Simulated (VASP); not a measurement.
# LiNbO3 (R3) in VASP: a series of runs, part 2 of 2

VASP 6.6.1.

## Step 3: Single point, PBE (the distance across one plane changed)

The input, INCAR:

```
SYSTEM = LiNbO3
  ALGO = Normal
  EDIFF = 1E-6
  ENCUT = 520
  GGA = PE
  ISIF = 2
  ISMEAR = 0
  ISYM = 0
  LASPH = .TRUE.
  LCHARG = .TRUE.
  LELF = .TRUE.
  LREAL = Auto
  LVHAR = .TRUE.
  LWAVE = .FALSE.
  NBANDS = 84
  NELM = 60
  PREC = Accurate
  SIGMA = 0.05
```

The input, KPOINTS:

```
k-points
0
G
  5 5 3
  0 0 0
```

The input, POSCAR:

```
LiNbO3
1.0
   -5.1896854048      0.0000000000      0.0000000000
   -2.5948427024     -4.4943993982      0.0000000000
   -2.5948427024     -1.4981331327      9.5943622691
Li Nb O
4 4 12
Direct
    0.3646118229      0.3646118229      0.6084645313
    0.8602689948      0.8602689948      0.1214930157
    0.1124404088      0.1124404088      0.3649787735
    0.6167832370      0.6167832370      0.8519502890
    0.5015522347      0.5015522347      0.1976432958
    1.0058950629      1.0058950629      0.6846148113
    0.2580664770      0.2580664770      0.9281005690
    0.7537236488      0.7537236488      0.4411290535
    0.2700795341      0.6331790119      0.7763398866
    0.7657367060      0.1288361838      0.2893683710
    0.0227015674      0.2700795341      0.7763398866
    0.5183587393      0.7657367060      0.2893683710
    0.6331790119      0.0227015674      0.7763398866
    0.1288361838      0.5183587393      0.2893683710
    0.5135652919      0.2661873252      0.0458826133
    0.0179081200      0.7705301533      0.5328541288
    0.2661873252      0.8766647697      0.0458826133
    0.7705301533      0.3810075978      0.5328541288
    0.8766647697      0.5135652919      0.0458826133
    0.3810075978      0.0179081200      0.5328541288
```

Potentials or basis: VASP PAW PBE potentials, release 64 (Li_sv, Nb_sv, O).

Command:

```console
> cat potpaw_PBE.64/Li_sv/POTCAR potpaw_PBE.64/Nb_sv/POTCAR potpaw_PBE.64/O/POTCAR > POTCAR
> mpirun -np 1 vasp_std > vasp.out
```

OUTCAR:

```text
SYSTEM = LiNbO3
   EDIFF = 1E-6
   ENCUT = 520
   GGA = PE
   ISIF = 2
   ISMEAR = 0
   ISYM = 0
   LASPH = .TRUE.
   LREAL = Auto
   NELM = 60
   PREC = Accurate

 ion  position               nearest neighbor table
   1  0.365  0.365  0.608-  18 2.08  16 2.08  20 2.08   9 2.27  11 2.27  13 2.27
   2  0.860  0.860  0.121-  19 2.08  17 2.08  15 2.08  10 2.27  12 2.27  14 2.27
   3  0.112  0.112  0.365-  10 2.08  12 2.08  14 2.08  18 2.27  20 2.27  16 2.27
   4  0.617  0.617  0.852-  11 2.08   9 2.08  13 2.08
   5  0.502  0.502  0.198-  14 1.88  10 1.88  12 1.88  15 2.16  17 2.16  19 2.16
   6  0.006  0.006  0.685-  11 1.88  13 1.88   9 1.88  20 2.16  18 2.16  16 2.16
[... 2227 lines left out ...]
  Total       -4.7650906     -4.7580655    -12.1100587     -0.0023390      0.0015259     -0.0001433
  in kB      -34.1155940    -34.0652981    -86.7017817     -0.0167459      0.0109250     -0.0010256
  external PRESSURE =     -51.6275579 kB  Pullay stress =       0.0000000 kB

 VOLUME and BASIS-vectors are now :
 -----------------------------------------------------------------------------
  energy-cutoff  :      520.00
  volume of cell :      223.78
      direct lattice vectors                 reciprocal lattice vectors
    -5.189685405  0.000000000  0.000000000    -0.192689907  0.111249570 -0.034742625
    -2.594842702 -4.494399398  0.000000000     0.000000000 -0.222499140 -0.034742625
    -2.594842702 -1.498133133  9.594362269     0.000000000  0.000000000  0.104227876

 POSITION                                       TOTAL-FORCE (eV/Angst)
 -----------------------------------------------------------------------------------
     -4.41720     -2.55027      5.83783        -0.000250     -0.000069     -0.131609
     -7.01204     -4.04841      1.16565        -0.000652     -0.000234     -0.087871
     -1.82236     -1.05214      3.50174        -0.000139     -0.000073     -0.193221
     -7.01204     -4.04841      8.17392        -0.000282     -0.000550      0.352852
     -4.41720     -2.55027      1.89626        -0.000363     -0.000610     -1.169222
     -1.82236     -1.05214      6.56844        -0.000134      0.000065     -0.774300
[... 12 lines left out ...]
     -6.00129     -2.37691      0.44021        -1.002940      1.320990     -1.902481
     -3.40645     -0.87877      5.11240         0.191286     -0.128448      0.355888
 -----------------------------------------------------------------------------------
    total drift:                                0.006194      0.000261     -0.009007

  FREE ENERGIE OF THE ION-ELECTRON SYSTEM (eV)
  ---------------------------------------------------
  free  energy   TOTEN  =      -159.2207330415 eV

  energy  without entropy=     -159.2207330415  energy(sigma->0) =     -159.22073304
```

OSZICAR:

```text
N       E                     dE             d eps       ncg     rms          rms(c)
DAV:   1     0.159565093046E+04    0.15957E+04   -0.72885E+04  6384   0.171E+03
DAV:   2    -0.250087887202E+02   -0.16207E+04   -0.15656E+04  7944   0.611E+02
DAV:   3    -0.183087967474E+03   -0.15808E+03   -0.15682E+03  9168   0.176E+02
DAV:   4    -0.195525412270E+03   -0.12437E+02   -0.12408E+02 11784   0.451E+01
DAV:   5    -0.196520026865E+03   -0.99461E+00   -0.99400E+00 10104   0.876E+00    0.379E+01
DAV:   6    -0.159589597035E+03    0.36930E+02   -0.19404E+02  8688   0.571E+01    0.144E+01
DAV:   7    -0.159205300164E+03    0.38430E+00   -0.20183E+01  9824   0.191E+01    0.717E+00
DAV:   8    -0.159263099947E+03   -0.57800E-01   -0.24498E+00 10440   0.748E+00    0.403E+00
DAV:   9    -0.159213629630E+03    0.49470E-01   -0.78348E-01  9096   0.411E+00    0.149E+00
DAV:  10    -0.159217617726E+03   -0.39881E-02   -0.84606E-02  8800   0.159E+00    0.740E-01
DAV:  11    -0.159220562433E+03   -0.29447E-02   -0.40625E-02  9272   0.102E+00    0.218E-01
DAV:  12    -0.159220485152E+03    0.77281E-04   -0.42916E-03 10072   0.294E-01    0.111E-01
DAV:  13    -0.159220689108E+03   -0.20396E-03   -0.11956E-03  8176   0.137E-01    0.381E-02
DAV:  14    -0.159220726099E+03   -0.36991E-04   -0.15328E-04 10864   0.678E-02    0.264E-02
DAV:  15    -0.159220726464E+03   -0.36503E-06   -0.39884E-05  8856   0.286E-02    0.127E-02
DAV:  16    -0.159220732391E+03   -0.59269E-05   -0.17831E-05  6928   0.176E-02    0.400E-03
DAV:  17    -0.159220733041E+03   -0.65099E-06   -0.12381E-06  3664   0.817E-03
   1 F= -.15922073E+03 E0= -.15922073E+03  d E =-.677733E-12
```

stdout:

```text
POSCAR found type information on POSCAR LiNbO
 POSCAR found :  3 types and      20 ions
 scaLAPACK will be used
 LDA part: xc-table for (Slater+PW92), standard interpolation
 -----------------------------------------------------------------------------
|                                                                             |
|           W    W    AA    RRRRR   N    N  II  N    N   GGGG   !!!           |
|           W    W   A  A   R    R  NN   N  II  NN   N  G    G  !!!           |
|           W    W  A    A  R    R  N N  N  II  N N  N  G       !!!           |
|           W WW W  AAAAAA  RRRRR   N  N N  II  N  N N  G  GGG   !            |
|           WW  WW  A    A  R   R   N   NN  II  N   NN  G    G                |
|           W    W  A    A  R    R  N    N  II  N    N   GGGG   !!!           |
|                                                                             |
|     Your reciprocal lattice and k-lattice belong to different lattice       |
|     classes:                                                                |
|                                                                             |
|        The reciprocal lattice is rhombohedral (trigonal),                   |
|        whereas your k-lattice is base-centered monoclinic.                  |
|                                                                             |
|     Results are often still useful ...                                      |
|                                                                             |
 -----------------------------------------------------------------------------

 POSCAR, INCAR and KPOINTS ok, starting setup
 FFT: planning ... GRIDC
 FFT: planning ... GRID_SOFT
 FFT: planning ... GRID
 WAVECAR not read
 entering main loop
```

Wall time 20 min (1 thread of AMD EPYC 9R45 (Zen 5), shared host); peak memory 0.59 GiB.

Results:

```
Free energy            : -159.2207 eV
Largest force          : 4.778 eV/Å
Band gap on the k mesh : 2.62 eV
```

Forces in eV/Å, atoms in the order of the input:
```
Li   0.000  0.000 -0.132
Li  -0.001  0.000 -0.088
Li   0.000  0.000 -0.193
Li   0.000 -0.001  0.353
Nb   0.000 -0.001 -1.169
Nb   0.000  0.000 -0.774
Nb  -0.001  0.000  4.778
Nb  -0.001 -0.001 -0.922
O   -0.044  0.353  0.602
O   -0.009  0.224  0.325
O   -0.282 -0.217  0.602
O   -0.191 -0.121  0.325
O    0.327 -0.136  0.603
O    0.197 -0.101  0.324
O    1.643  0.207 -1.898
O   -0.209 -0.099  0.354
O   -0.639 -1.530 -1.901
O    0.022  0.230  0.356
O   -1.003  1.321 -1.902
O    0.191 -0.128  0.356
```

Caveat: the cell differs from its parent crystal (the distance across one plane changed); the cutoff is under 1.25 times the usual one of these potentials, so pressure, stress and relaxed cells hold a basis-set (Pulay) error; forces of over 1 eV/Å act on the atoms, so gaps and moduli don't describe the material at rest.
